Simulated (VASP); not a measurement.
# Cu (I4/mmm) in VASP: further runs

Runs on Cu. Level: LDA. Tasks: single point.

All numbers are computed with VASP 6.6.1; they aren't measurements. Logs are shortened: lines on timing, memory, paths and dates and some standing lists are left out, and cuts for length are marked.

### 1 The cell of the first run

The typed cell holds 1 atom: a = 2.372 Å, b = 2.372 Å, c = 2.372 Å, α = 109.41°, β = 109.41°, γ = 109.58°.

This isn't the form of Cu at room conditions, which is fcc.

### 2 Single point, LDA (10.27 Å³/atom)

Input file INCAR:

```
PREC = Accurate ; ENCUT = 520
EDIFF = 1E-6 ; ISMEAR = 0
SIGMA = 0.15 ; LREAL = False
LASPH = True ; NELM = 80
ALGO = Normal ; ISIF = 2
LWAVE = False ; LCHARG = False
NBANDS = 12
```

Input file KPOINTS:

```
regular mesh
0
Gamma
  24 24 24
```

Input file POSCAR:

```
Cu
1.0
   -1.3704531154      1.3704531154      1.3675751639
    1.3704531154     -1.3704531154      1.3675751639
    1.3704531154      1.3704531154     -1.3675751639
Cu
1
Direct
    0.0000000000      0.0000000000      0.0000000000
```

Potentials or basis: VASP PAW LDA potentials, release 64 (Cu).

On the command line:

```console
$ cat potpaw_LDA.64/Cu/POTCAR > POTCAR
$ mpirun -np 1 vasp_std > vasp.out
```

OUTCAR:

```text
PREC = Accurate
   ENCUT = 520
   EDIFF = 1E-6
   ISMEAR = 0
   LREAL = False
   LASPH = True
   NELM = 80
   ISIF = 2

 ion  position               nearest neighbor table
   1  0.000  0.000  0.000-

  LATTYP: Found a body centered tetragonal cell.
 ALAT       =     2.7409062308
 C/A-ratio  =     0.9979000000

  Lattice vectors:

 A1 = (  -1.3704531154,   1.3704531154,   1.3675751639)
 A2 = (   1.3704531154,  -1.3704531154,   1.3675751639)
 A3 = (   1.3704531154,   1.3704531154,  -1.3675751639)

Analysis of symmetry for initial positions (statically):
=====================================================================
 Subroutine PRICEL returns:
 Original cell was already a primitive cell.

 Routine SETGRP: Setting up the symmetry group for a
 body centered tetragonal supercell.

 Subroutine GETGRP returns: Found 16 space group operations
 (whereof 16 operations were pure point group operations)
 out of a pool of 16 trial point group operations.

The static configuration has the point symmetry D_4h.

Analysis of symmetry for dynamics (positions and initial velocities):
=====================================================================
 Subroutine PRICEL returns:
 Original cell was already a primitive cell.

 Routine SETGRP: Setting up the symmetry group for a
 body centered tetragonal supercell.

 Subroutine GETGRP returns: Found 16 space group operations
 (whereof 16 operations were pure point group operations)
 out of a pool of 16 trial point group operations.

The dynamic configuration has the point symmetry D_4h.

 Subroutine INISYM returns: Found 16 space group operations
 (whereof 16 operations are pure point group operations),
 and found     1 'primitive' translations

----------------------------------------------------------------------------------------

                                     Primitive cell

  volume of cell :      10.2740

  direct lattice vectors                    reciprocal lattice vectors
    -1.370453115  1.370453115  1.367575164     0.000000000  0.364842835  0.365610617
     1.370453115 -1.370453115  1.367575164     0.364842835  0.000000000  0.365610617
     1.370453115  1.370453115 -1.367575164     0.364842835  0.364842835  0.000000000

  length of vectors
     2.372034003  2.372034003  2.372034003     0.516508875  0.516508875  0.515965686

  position of ions in fractional coordinates (direct lattice)
     0.000000000  0.000000000  0.000000000

  ion indices of the primitive-cell ions
   primitive index   ion index
                 1           1

----------------------------------------------------------------------------------------

 KPOINTS: regular mesh

Automatic generation of k-mesh.
 Grid dimensions read from file:
 generate k-points for:   24   24   24

 Generating k-lattice:

  Cartesian coordinates                     Fractional coordinates (reciprocal lattice)
     0.000000000  0.015201785  0.015233776     0.041666667  0.000000000 -0.000000000
     0.015201785  0.000000000  0.015233776     0.000000000  0.041666667 -0.000000000
     0.015201785  0.015201785  0.000000000     0.000000000  0.000000000  0.041666667

  Length of vectors
     0.021521203  0.021521203  0.021498570

  Shift w.r.t. Gamma in fractional coordinates (k-lattice)
     0.000000000  0.000000000  0.000000000

 Subroutine IBZKPT returns following result:
 ===========================================

 Found   1063 irreducible k-points:

 Following reciprocal coordinates:
            Coordinates               Weight
  0.000000  0.000000  0.000000      1.000000
  0.041667 -0.000000  0.000000      8.000000
  0.083333  0.000000  0.000000      8.000000
  0.125000  0.000000  0.000000      8.000000
  0.166667  0.000000 -0.000000      8.000000
  0.208333  0.000000  0.000000      8.000000
[... 16 lines left out ...]
  0.416667  0.041667 -0.000000     16.000000
  0.458333  0.041667  0.000000     16.000000
 [... further k-points ...]
   k-points           NKPTS =   1063   k-points in BZ     NKDIM =   1063   number of bands    NBANDS=     12
   number of dos      NEDOS =    301   number of ions     NIONS =      1
   total plane-waves  NPLWV =   5832
   dimension x,y,z NGX =    18 NGY =   18 NGZ =   18
   dimension x,y,z NGXF=    36 NGYF=   36 NGZF=   36
   ions per type =               1
   NGX,Y,Z   is equivalent  to a cutoff of  12.62, 12.62, 12.62 a.u.
   NGXF,Y,Z  is equivalent  to a cutoff of  25.23, 25.23, 25.23 a.u.
 SYSTEM =  unknown system
   PREC   = accura    normal or accurate (medium, high low for compatibility)
   ISTART =      0    job   : 0-new  1-cont  2-samecut
   ICHARG =      2    charge: 1-file 2-atom 10-const
   ISPIN  =      1    spin polarized calculation?
   LNONCOLLINEAR =      F non collinear calculations
   LSORBIT =      F    spin-orbit coupling
   LASPH  =      T    aspherical Exc in radial PAW
   ENCUT  =  520.0 eV  38.22 Ry    6.18 a.u.   4.41  4.41  4.41*2*pi/ulx,y,z
   NELM   =     80;   NELMIN=  2; NELMDL= -5     # of ELM steps
   EDIFF  = 0.1E-05   stopping-criterion for ELM
   LREAL  =      F    real-space projection
   EDIFFG = 0.1E-04   stopping-criterion for IOM
   NSW    =      0    number of steps for IOM
   IBRION =     -1    ionic relax: 0-MD 1-quasi-New 2-CG
   NFREE  =      0    steps in history (QN), initial steepest desc. (CG)
   ISIF   =      2    stress and relaxation
   ISYM   =      2    0-nonsym 1-usesym 2-fastsym
   POTIM  = 0.5000    time-step for ionic-motion
   TEBEG  =    0.0;   TEEND  =   0.0 temperature during run
   PSTRESS=    0.0 pullay stress
   NELECT =      11.0000    total number of electrons
   NUPDOWN=      -1.0000    fix difference up-down
   EMIN   =  10.00;   EMAX   =-10.00  energy-range for DOS
   EFERMI =   0.00;   METHOD = LEGACY
   ISMEAR =     0;   SIGMA  =   0.15  broadening in eV -4-tet -1-fermi 0-gaus
   EFERMI_NEDOS =   21; number of points for ismear=-14 and -15
   IALGO  =     38    algorithm
   IMIX   =      4    mixing-type and parameters
     AMIX     =   0.40;   BMIX     =  1.00
     AMIX_MAG =   1.60;   BMIX_MAG =  1.00
  volume/ion in A,a.u.               =      10.27        69.33
  Fermi-wavevector in a.u.,A,eV,Ry     =   1.674786  3.164886 38.163072  2.804907
  Thomas-Fermi vector in A             =   2.759520
   LORBIT       =      0    0 simple, 1 ext, 2 COOP (PROOUT), +10 PAW based schemes
   GGA     = CA    functional components
   LHFCALC =     F    Hartree Fock is set to
   AEXX    =    0.0000 exact exchange contribution
   IVDW    =     0    specifies the selected vdW correction
   LEPSILON=     F    determine dielectric tensor
   LRPA    =     F    only Hartree local field effects (RPA)
 non-spin polarized calculation
 Gauss-broadening in eV      SIGMA  =   0.15
  energy-cutoff  :      520.00
  volume of cell :       10.27
 maximum number of plane-waves:       285
 NGX is ok and might be reduce to    18

 number of electron      10.9999998 magnetization

 Free energy of the ion-electron system (eV)
  ---------------------------------------------------
  ext. energy  EPLUGINS =         0.00000000
  ---------------------------------------------------
  free energy    TOTEN  =        -4.63933604 eV

  energy without entropy =       -4.63546023  energy(sigma->0) =       -4.63739813

 E-fermi :   9.2519     XC(G=0): -13.9399

 val. band max:        9.2493173589   @ k =   0.5000   0.3333   0.0417
 cond. band min:       9.2530965445   @ k =   0.5000   0.1250   0.0417
 fundamental gap:      0.0037791856
 Fermi energy:         9.2519096493

 k-point     1 :       0.0000    0.0000    0.0000
  band No.  band energies     occupation
      1      -1.2338      2.00000
      2       5.5804      2.00000
      3       5.5904      2.00000
      4       5.5904      2.00000
      5       6.8468      2.00000
      6       6.8574      2.00000
      7      35.6722      0.00000
      8      35.6722      0.00000
      9      35.7231      0.00000
     10      40.4507      0.00000
     11      40.4947      0.00000
     12      40.8781      0.00000

 k-point     2 :       0.0417   -0.0000    0.0000
  band No.  band energies     occupation
      1      -1.1596      2.00000
      2       5.5689      2.00000
      3       5.5896      2.00000
      4       5.6177      2.00000
      5       6.8371      2.00000
      6       6.8521      2.00000
      7      34.9689      0.00000
      8      35.5277      0.00000
      9      35.5427      0.00000
     10      39.4600      0.00000
     11      39.5294      0.00000
     12      39.5311      0.00000

 k-point     3 :       0.0833    0.0000    0.0000
  band No.  band energies     occupation
      1      -0.9384      2.00000
      2       5.5228      2.00000
      3       5.5853      2.00000
      4       5.7114      2.00000
      5       6.7948      2.00000
      6       6.8548      2.00000
      7      33.2101      0.00000
      8      34.9960      0.00000
      9      35.1634      0.00000
     10      37.9307      0.00000
     11      38.4709      0.00000
     12      38.8439      0.00000
[... 286 lines left out ...]
 k-point    23 :       0.4167    0.0417   -0.0000
  band No.  band energies     occupation
      1       3.2658      2.00000
      2       4.7354      2.00000
      3       6.7381      2.00000
      4       6.8825      2.00000
      5       7.3227      2.00000
      6       8.1165      2.00000
      7      15.4658      0.00000
      8      27.4913      0.00000
      9      28.4479      0.00000
     10      32.9513      0.00000
     11      36.4586      0.00000
     12      44.6679      0.00000

 k-point    24 :       0.4583    0.0417    0.0000
  band No.  band energies     occupation
      1       3.3150      2.00000
      2       4.7072      2.00000
      3       6.7955      2.00000
      4       6.9055      2.00000
      5       7.5123      2.00000
      6       8.5738      2.00000
      7      14.5149      0.00000
      8      27.3148      0.00000
      9      28.2272      0.00000
     10      32.8876      0.00000
     11      36.4496      0.00000
     12      44.9192      0.00000

 [... further k-points ...]

------------------------ aborting loop because EDIFF is reached ----------------------------------------

  FORCE on cell =-STRESS in cart. coord.  units (eV):
  Direction    XX          YY          ZZ          XY          YZ          ZX
  --------------------------------------------------------------------------------------
  -------------------------------------------------------------------------------------
  Total        0.9141621      0.9141621      0.9139293      0.0000000     -0.0000000      0.0000000
  in kB      142.5588676    142.5588676    142.5225547      0.0000000     -0.0000000      0.0000000
  external PRESSURE =     142.5467633 kB  Pullay stress =       0.0000000 kB

 VOLUME and BASIS-vectors are now :
 -----------------------------------------------------------------------------
  energy-cutoff  :      520.00
  volume of cell :       10.27
      direct lattice vectors                 reciprocal lattice vectors
    -1.370453115  1.370453115  1.367575164     0.000000000  0.364842835  0.365610617
     1.370453115 -1.370453115  1.367575164     0.364842835  0.000000000  0.365610617
     1.370453115  1.370453115 -1.367575164     0.364842835  0.364842835  0.000000000

 POSITION                                       TOTAL-FORCE (eV/Angst)
 -----------------------------------------------------------------------------------
      0.00000      0.00000      0.00000         0.000000      0.000000      0.000000
 -----------------------------------------------------------------------------------
    total drift:                                0.000000     -0.000000      0.000000

  FREE ENERGIE OF THE ION-ELECTRON SYSTEM (eV)
  ---------------------------------------------------
  free  energy   TOTEN  =        -4.6393360384 eV

  energy  without entropy=       -4.6354602302  energy(sigma->0) =       -4.63739813
```

It took 79 s on 1 thread of AMD EPYC 7R13 (Zen 3), shared host; peak memory 0.19 GiB.

What came out:

```yaml
Free_energy: -4.6393 eV
Pressure: 14.3 GPa
Band_gap_on_the_k_mesh: zero (an odd number of electrons rules out a gap without spin polarisation)
```

Caveat: the cell stands under pressure.

### 3 Single point, LDA (10.27 Å³/atom)

Input file INCAR:

```
PREC = Accurate
ENCUT = 520
EDIFF = 1E-6
ISMEAR = 0
SIGMA = 0.15
LREAL = False
LASPH = True
NELM = 80
ALGO = Normal
ISIF = 2
LWAVE = False
LCHARG = False
GGA = CA
NBANDS = 12
```

KPOINTS is that of step 2.

Input file POSCAR:

```
Cu
1.0
   -1.3982662267      1.3982662267      1.3137109932
    1.3982662267     -1.3982662267      1.3137109932
    1.3982662267      1.3982662267     -1.3137109932
Cu
1
Direct
    0.0000000000      0.0000000000      0.0000000000
```

Potentials or basis: VASP PAW LDA potentials, release 64 (Cu).

On the command line:

```console
$ cat potpaw_LDA.64/Cu/POTCAR > POTCAR
$ mpirun -np 1 vasp_std > vasp.out
```

It took 69 s on 1 thread of AMD EPYC 7R13 (Zen 3), shared host; peak memory 0.2 GiB.

It converged, with:

```
Free energy            : -4.6391 eV
Pressure               : 14.4 GPa
Band gap on the k mesh : zero (an odd number of electrons rules out a gap without spin polarisation)
```

Stress tensor (GPa, compression positive):
```
14.19  0.00  0.00
 0.00 14.19  0.00
 0.00  0.00 14.72
```

Levels at points of the mesh, in eV from the Fermi level:
| k point | band 2 | band 3 | band 4 | band 5 | band 6 | band 7 | band 8 | band 9 | band 10 | band 11 |
| --- | --- | --- | --- | --- | --- | --- | --- | --- | --- | --- |
| (0.00, 0.00, 0.00) | -3.86 | -3.54 | -3.54 | -2.59 | -2.25 | 25.77 | 25.77 | 27.54 | 30.57 | 30.90 |
| (0.50, 0.00, 0.00) | -4.66 | -2.44 | -2.12 | -1.49 | -0.77 | 5.38 | 18.11 | 18.56 | 22.66 | 26.29 |
| (0.50, 0.50, 0.00) | -4.28 | -2.68 | -2.34 | -1.52 | -1.31 | 4.63 | 19.81 | 20.62 | 24.28 | 27.76 |
| (0.50, 0.50, 0.50) | -5.52 | -1.73 | -1.73 | -1.65 | 7.92 | 7.92 | 10.55 | 14.13 | 15.04 | 18.91 |

Caveat: the cell stands under pressure.

### 4 Single point, LDA (10.27 Å³/atom)

Input file INCAR:

```
ALGO     = Normal         # electronic algorithm
EDIFF    = 1E-6           # SCF threshold, eV
ENCUT    = 520            # plane-wave cutoff, eV
GGA      = CA             # functional
ISIF     = 2              # what is computed and relaxed
ISMEAR   = 0              # smearing method
LASPH    = T              # aspherical terms in the spheres
LCHARG   = F              # write CHGCAR
LREAL    = F              # projectors in reciprocal space
LWAVE    = F              # write WAVECAR
NBANDS   = 12             # bands
NELM     = 100            # most SCF steps
PREC     = Accurate       # precision mode
SIGMA    = 0.15           # smearing width, eV
```

Input file KPOINTS:

```
k-points
0
Gamma
  24 24 24
```

Input file POSCAR:

```
Cu
1.0
   -1.3431924004      1.3431924004      1.4236496252
    1.3431924004     -1.3431924004      1.4236496252
    1.3431924004      1.3431924004     -1.4236496252
Cu
1
Direct
    0.0000000000      0.0000000000      0.0000000000
```

On the command line:

```console
$ cat potpaw_LDA.64/Cu/POTCAR > POTCAR
$ mpirun -np 1 vasp_std > vasp.out
```

It took 74 s on 1 thread of AMD EPYC 7R13 (Zen 3), shared host; peak memory 0.19 GiB.

Results (log left out):

| Quantity | Value |
| --- | --- |
| Free energy | -4.6405 eV |
| Pressure | 14.3 GPa |
| Band gap on the k mesh | zero (an odd number of electrons rules out a gap without spin polarisation) |

Stress tensor (GPa, compression positive):
```
13.91  0.00  0.00
 0.00 13.91  0.00
 0.00  0.00 15.06
```

Levels at points of the mesh, in eV from the Fermi level:
```
           k point  band 3  band 4  band 5  band 6  band 7  band 8  band 9  band 10
(0.00, 0.00, 0.00)   -3.74   -3.48   -2.56   -2.29   25.58   26.77   26.77    30.54
(0.50, 0.00, 0.00)   -2.62   -2.24   -1.52   -1.12    4.90   19.18   19.85    23.66
(0.50, 0.50, 0.00)   -2.27   -2.18   -1.47   -0.64    5.57   17.64   18.00    22.21
(0.50, 0.50, 0.50)   -1.76   -1.69   -1.69    7.22    9.57    9.57   13.89    15.43
```

Caveat: the cell stands under pressure.

(Continued in part 2 of 2.)

The gap in the log of VASP goes by the Fermi energy; the results here count the filled bands.